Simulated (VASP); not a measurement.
# Sc3MoSeS (an interface model) in VASP: single point with PBEsol+D4

Aim: the single point of Sc3MoSeS (an interface model) with PBEsol+D4.

Everything below comes from runs of VASP 6.6.1. Logs are shortened: lines on timing, memory, paths and dates and some standing lists are left out, and cuts for length are marked.

## (1) The cell of the first run

The cell holds layers of an interface, 6 atoms: a = 3.185 Å, b = 3.185 Å, c = 25.163 Å, α = 90.00°, β = 90.00°, γ = 120.00°.

## (2) Single point, PBEsol+D4

Contents of INCAR:

```
PREC = Accurate ; ENCUT = 400
EDIFF = 1E-6 ; ISMEAR = 1
SIGMA = 0.1 ; LREAL = F
LASPH = T ; NELM = 120
ALGO = Normal ; ISIF = 2
LWAVE = F ; LCHARG = T
LDIPOL = T ; IDIPOL = 3
DIPOL = 0.5 0.5 0.512 ; GGA = PS
IVDW = 13 ; LELF = T
LVHAR = T ; LVACPOTAV = T
NBANDS = 38 ; GGA_COMPAT = F
NELMDL = -8
```

Contents of KPOINTS:

```
Automatic mesh
0
Gamma
  12 12 1
```

Contents of POSCAR:

```
Sc3MoSeS
1.0
    3.1854210977      0.0000000000      0.0000000000
   -1.5927105489      2.7586555924      0.0000000000
    0.0000000000      0.0000000000     25.1626816510
Sc S Mo Se
3 1 1 1
Direct
    0.3333333333      0.6666666667      0.2781897453
    0.6666666667      0.3333333333      0.3778028098
    0.3333333333      0.6666666667      0.4790549144
    0.3333333333      0.6666666667      0.5815549642
    0.6666666667      0.3333333333      0.6436944557
    0.3333333333      0.6666666667      0.7114539682
```

Potentials or basis: VASP PAW PBE potentials, release 64 (Sc_sv, S, Mo_sv, Se).

The run is started by

```
$ cat potpaw_PBE.64/Sc_sv/POTCAR potpaw_PBE.64/S/POTCAR potpaw_PBE.64/Mo_sv/POTCAR potpaw_PBE.64/Se/POTCAR > POTCAR
$ mpirun -np 1 vasp_std > vasp.out
```

OUTCAR:

```text
PREC = Accurate
   ENCUT = 400
   EDIFF = 1E-6
   ISMEAR = 1
   LREAL = F
   LASPH = T
   NELM = 120
   ISIF = 2
   GGA = PS
   IVDW = 13
   NELMDL = -8

 ion  position               nearest neighbor table
   1  0.333  0.667  0.278-   2 3.11   2 3.11   2 3.11
   2  0.667  0.333  0.378-   1 3.11   1 3.11   1 3.11   3 3.14   3 3.14   3 3.14
   3  0.333  0.667  0.479-   4 2.58   2 3.14   2 3.14   2 3.14
   4  0.333  0.667  0.582-   5 2.41   5 2.41   5 2.41   3 2.58
   5  0.667  0.333  0.644-   4 2.41   4 2.41   4 2.41   6 2.51   6 2.51   6 2.51
   6  0.333  0.667  0.711-   5 2.51   5 2.51   5 2.51

  LATTYP: Found a hexagonal cell.
 ALAT       =     3.1854210977
 C/A-ratio  =     7.8993266131

  Lattice vectors:

 A1 = (   3.1854210977,   0.0000000000,   0.0000000000)
 A2 = (  -1.5927105489,   2.7586555924,   0.0000000000)
 A3 = (   0.0000000000,   0.0000000000,  25.1626816510)

Analysis of symmetry for initial positions (statically):
=====================================================================
 Subroutine PRICEL returns:
 Original cell was already a primitive cell.

 Routine SETGRP: Setting up the symmetry group for a
 hexagonal supercell.

 Subroutine GETGRP returns: Found  6 space group operations
 (whereof  6 operations were pure point group operations)
 out of a pool of 24 trial point group operations.

The static configuration has the point symmetry C_3v.

Analysis of symmetry for dynamics (positions and initial velocities):
=====================================================================
 Subroutine PRICEL returns:
 Original cell was already a primitive cell.

 Routine SETGRP: Setting up the symmetry group for a
 hexagonal supercell.

 Subroutine GETGRP returns: Found  6 space group operations
 (whereof  6 operations were pure point group operations)
 out of a pool of 24 trial point group operations.

The dynamic configuration has the point symmetry C_3v.

 Subroutine INISYM returns: Found  6 space group operations
 (whereof  6 operations are pure point group operations),
 and found     1 'primitive' translations

----------------------------------------------------------------------------------------

                                     Primitive cell

  volume of cell :     221.1166

  direct lattice vectors                    reciprocal lattice vectors
     3.185421098  0.000000000  0.000000000     0.313930237  0.181247707  0.000000000
    -1.592710549  2.758655592  0.000000000     0.000000000  0.362495414  0.000000000
     0.000000000  0.000000000 25.162681651     0.000000000  0.000000000  0.039741392

  length of vectors
     3.185421098  3.185421098 25.162681651     0.362495414  0.362495414  0.039741392

  position of ions in fractional coordinates (direct lattice)
     0.333333333  0.666666667  0.278189745
     0.666666667  0.333333333  0.377802810
     0.333333333  0.666666667  0.479054914
     0.333333333  0.666666667  0.581554964
     0.666666667  0.333333333  0.643694456
     0.333333333  0.666666667  0.711453968

  ion indices of the primitive-cell ions
   primitive index   ion index
                 1           1
                 2           2
                 3           3
                 4           4
                 5           5
                 6           6

----------------------------------------------------------------------------------------

 KPOINTS: Automatic mesh

Automatic generation of k-mesh.
 Grid dimensions read from file:
 generate k-points for:   12   12    1

 Generating k-lattice:

  Cartesian coordinates                     Fractional coordinates (reciprocal lattice)
     0.026160853  0.015103976  0.000000000     0.083333333 -0.000000000  0.000000000
     0.000000000  0.030207951  0.000000000     0.000000000  0.083333333  0.000000000
     0.000000000  0.000000000  0.039741392     0.000000000  0.000000000  1.000000000

  Length of vectors
     0.030207951  0.030207951  0.039741392

  Shift w.r.t. Gamma in fractional coordinates (k-lattice)
     0.000000000  0.000000000  0.000000000

 Subroutine IBZKPT returns following result:
 ===========================================

 Found     19 irreducible k-points:

 Following reciprocal coordinates:
            Coordinates               Weight
  0.000000  0.000000  0.000000      1.000000
  0.083333 -0.000000  0.000000      6.000000
  0.166667 -0.000000  0.000000      6.000000
  0.250000  0.000000  0.000000      6.000000
  0.333333  0.000000  0.000000      6.000000
  0.416667 -0.000000  0.000000      6.000000
[... 11 lines left out ...]
  0.333333  0.250000  0.000000     12.000000
  0.333333  0.333333  0.000000      2.000000
   k-points           NKPTS =     19   k-points in BZ     NKDIM =     19   number of bands    NBANDS=     38
   number of dos      NEDOS =    301   number of ions     NIONS =      6
   total plane-waves  NPLWV =  96768
   dimension x,y,z NGX =    24 NGY =   24 NGZ =  168
   dimension x,y,z NGXF=    48 NGYF=   48 NGZF=  336
   ions per type =               3   1   1   1
   NGX,Y,Z   is equivalent  to a cutoff of  12.53, 12.53, 11.10 a.u.
   NGXF,Y,Z  is equivalent  to a cutoff of  25.05, 25.05, 22.20 a.u.
 SYSTEM =  unknown system
   PREC   = accura    normal or accurate (medium, high low for compatibility)
   ISTART =      0    job   : 0-new  1-cont  2-samecut
   ICHARG =      2    charge: 1-file 2-atom 10-const
   ISPIN  =      1    spin polarized calculation?
   LNONCOLLINEAR =      F non collinear calculations
   LSORBIT =      F    spin-orbit coupling
   LASPH  =      T    aspherical Exc in radial PAW
   ENCUT  =  400.0 eV  29.40 Ry    5.42 a.u.   5.19  5.19 41.03*2*pi/ulx,y,z
   NELM   =    120;   NELMIN=  2; NELMDL= -8     # of ELM steps
   EDIFF  = 0.1E-05   stopping-criterion for ELM
   LREAL  =      F    real-space projection
   EDIFFG = 0.1E-04   stopping-criterion for IOM
   NSW    =      0    number of steps for IOM
   IBRION =     -1    ionic relax: 0-MD 1-quasi-New 2-CG
   NFREE  =      0    steps in history (QN), initial steepest desc. (CG)
   ISIF   =      2    stress and relaxation
   ISYM   =      2    0-nonsym 1-usesym 2-fastsym
   POTIM  = 0.5000    time-step for ionic-motion
   TEBEG  =    0.0;   TEEND  =   0.0 temperature during run
   PSTRESS=    0.0 pullay stress
   NELECT =      59.0000    total number of electrons
   NUPDOWN=      -1.0000    fix difference up-down
   EMIN   =  10.00;   EMAX   =-10.00  energy-range for DOS
   EFERMI =   0.00;   METHOD = LEGACY
   ISMEAR =     1;   SIGMA  =   0.10  broadening in eV -4-tet -1-fermi 0-gaus
   EFERMI_NEDOS =   21; number of points for ismear=-14 and -15
   IALGO  =     38    algorithm
   IMIX   =      4    mixing-type and parameters
     AMIX     =   0.40;   BMIX     =  1.00
     AMIX_MAG =   1.60;   BMIX_MAG =  1.00
  volume/ion in A,a.u.               =      36.85       248.69
  Fermi-wavevector in a.u.,A,eV,Ry     =   1.053946  1.991669 15.113385  1.110802
  Thomas-Fermi vector in A             =   2.189087
   LORBIT       =      0    0 simple, 1 ext, 2 COOP (PROOUT), +10 PAW based schemes
   GGA     = PS    functional components
   LHFCALC =     F    Hartree Fock is set to
   AEXX    =    0.0000 exact exchange contribution
   IVDW    =    13    specifies the selected vdW correction
   LEPSILON=     F    determine dielectric tensor
   LRPA    =     F    only Hartree local field effects (RPA)
 non-spin polarized calculation
 Methfessel and Paxton  Order N= 1 SIGMA  =   0.10
  energy-cutoff  :      400.00
  volume of cell :      221.12
 maximum number of plane-waves:      4051
 NGX is ok and might be reduce to    24
   NGX = 11   NGY = 11   NGZ = 83

 dipolmoment           0.000000      0.000000     -0.004366 electrons x Angstroem

 number of electron      58.9999991 magnetization

 dipolmoment           0.000000      0.000000      0.027361 electrons x Angstroem

 Free energy of the ion-electron system (eV)
  ---------------------------------------------------
  ext. energy  EPLUGINS =         0.00000000
  ---------------------------------------------------
  free energy    TOTEN  =       -41.42638610 eV

  energy without entropy =      -41.42811757  energy(sigma->0) =      -41.42696326

 E-fermi :   1.6789     XC(G=0):  -6.4714

 val. band max:        1.6581133994   @ k =   0.1667   0.1667   0.0000
 cond. band min:       1.7147422524   @ k =   0.0000   0.0000   0.0000
 fundamental gap:      0.0566288529
 Fermi energy:         1.6788626754

 k-point     1 :       0.0000    0.0000    0.0000
  band No.  band energies     occupation
      1     -60.2099      2.00000
      2     -47.6277      2.00000
      3     -47.4355      2.00000
      4     -47.0610      2.00000
      5     -34.4495      2.00000
      6     -34.1802      2.00000
[... 30 lines left out ...]
     37       3.3454     -0.00000
     38       3.7187      0.00000

 k-point     2 :       0.0833   -0.0000    0.0000
  band No.  band energies     occupation
      1     -60.2074      2.00000
      2     -47.6239      2.00000
      3     -47.4317      2.00000
      4     -47.0574      2.00000
      5     -34.4443      2.00000
      6     -34.2058      2.00000
[... 30 lines left out ...]
     37       3.3531     -0.00000
     38       3.4631     -0.00000

 k-point     3 :       0.1667   -0.0000    0.0000
  band No.  band energies     occupation
      1     -60.2004      2.00000
      2     -47.6137      2.00000
      3     -47.4213      2.00000
      4     -47.0478      2.00000
      5     -34.4300      2.00000
      6     -34.2757      2.00000
[... 30 lines left out ...]
     37       3.5470     -0.00000
[... 576 lines left out ...]
 k-point    18 :       0.3333    0.2500    0.0000
  band No.  band energies     occupation
      1     -60.1685      2.00000
      2     -47.5662      2.00000
      3     -47.3734      2.00000
      4     -47.0033      2.00000
      5     -34.4898      2.00000
      6     -34.3754      2.00000
[... 30 lines left out ...]
     37       3.3858     -0.00000
     38       3.5949     -0.00000

 k-point    19 :       0.3333    0.3333    0.0000
  band No.  band energies     occupation
      1     -60.1673      2.00000
      2     -47.5643      2.00000
      3     -47.3714      2.00000
      4     -47.0015      2.00000
      5     -34.4613      2.00000
      6     -34.4195      2.00000
[... 30 lines left out ...]
     37       3.5345     -0.00000
     38       3.5583     -0.00000

------------------------ aborting loop because EDIFF is reached ----------------------------------------

  DFT-D4 for vdW energy calculation

  Edisp (eV):   -1.10728

  FORCE on cell =-STRESS in cart. coord.  units (eV):
  Direction    XX          YY          ZZ          XY          YZ          ZX
  --------------------------------------------------------------------------------------
  -------------------------------------------------------------------------------------
  Total       0.22422     0.22422     0.01802    -0.00000     0.00000    -0.00000
  in kB       1.62464     1.62464     0.13058    -0.00000     0.00000    -0.00000
  external pressure =        1.13 kB  Pullay stress =        0.00 kB

 VOLUME and BASIS-vectors are now :
 -----------------------------------------------------------------------------
  energy-cutoff  :      400.00
  volume of cell :      221.12
      direct lattice vectors                 reciprocal lattice vectors
     3.185421098  0.000000000  0.000000000     0.313930237  0.181247707  0.000000000
    -1.592710549  2.758655592  0.000000000     0.000000000  0.362495414  0.000000000
     0.000000000  0.000000000 25.162681651     0.000000000  0.000000000  0.039741392

 POSITION                                       TOTAL-FORCE (eV/Angst)
 -----------------------------------------------------------------------------------
     -0.00000      1.83910      7.00000        -0.000000     -0.000000     -0.005032
      1.59271      0.91955      9.50653        -0.000000     -0.000000     -0.004301
     -0.00000      1.83910     12.05431        -0.000000     -0.000000     -0.016856
     -0.00000      1.83910     14.63348         0.000000     -0.000000      0.002944
      1.59271      0.91955     16.19708        -0.000000      0.000000     -0.018931
     -0.00000      1.83910     17.90209        -0.000000      0.000000      0.042177
 -----------------------------------------------------------------------------------
    total drift:                               -0.000000      0.000000      0.001951

  FREE ENERGIE OF THE ION-ELECTRON SYSTEM (eV)
  ---------------------------------------------------
  free  energy   TOTEN  =       -42.5336691777 eV

  energy  without entropy=      -42.5354006461  energy(sigma->0) =      -42.53424633

 vacuum level on the upper side and lower side of the slab         5.773         5.209
```

It took 4.8 min on 1 thread of Intel Xeon 8481C, shared host; peak memory 0.36 GiB.

Results:

- Free energy: -42.5337 eV
- Largest force: 0.042 eV/Å
- Band gap on the k mesh: zero (an odd number of electrons rules out a gap without spin polarisation)
- Dispersion energy per atom: -0.185 eV

Forces on the atoms (eV/Å):
```
Sc   0.000  0.000 -0.005
Sc   0.000  0.000 -0.004
Sc   0.000  0.000 -0.017
S    0.000  0.000  0.003
Mo   0.000  0.000 -0.019
Se   0.000  0.000  0.042
```

Levels at points of the mesh, in eV from the Fermi level:
| k point | band 26 | band 27 | band 28 | band 29 | band 30 | band 31 | band 32 | band 33 | band 34 | band 35 |
| --- | --- | --- | --- | --- | --- | --- | --- | --- | --- | --- |
| (0.00, 0.00, 0.00) | -2.43 | -2.22 | -1.79 | 0.04 | 0.81 | 1.18 | 1.18 | 1.52 | 1.54 | 1.54 |
| (0.50, 0.00, 0.00) | -1.48 | -1.36 | -1.13 | -0.43 | -0.19 | 0.52 | 0.66 | 1.00 | 1.40 | 1.54 |

Caveat: the PAW data sets were made with another functional, which shifts forces and pressure a little.

The gap in the log of VASP goes by the Fermi energy; the results here count the filled bands.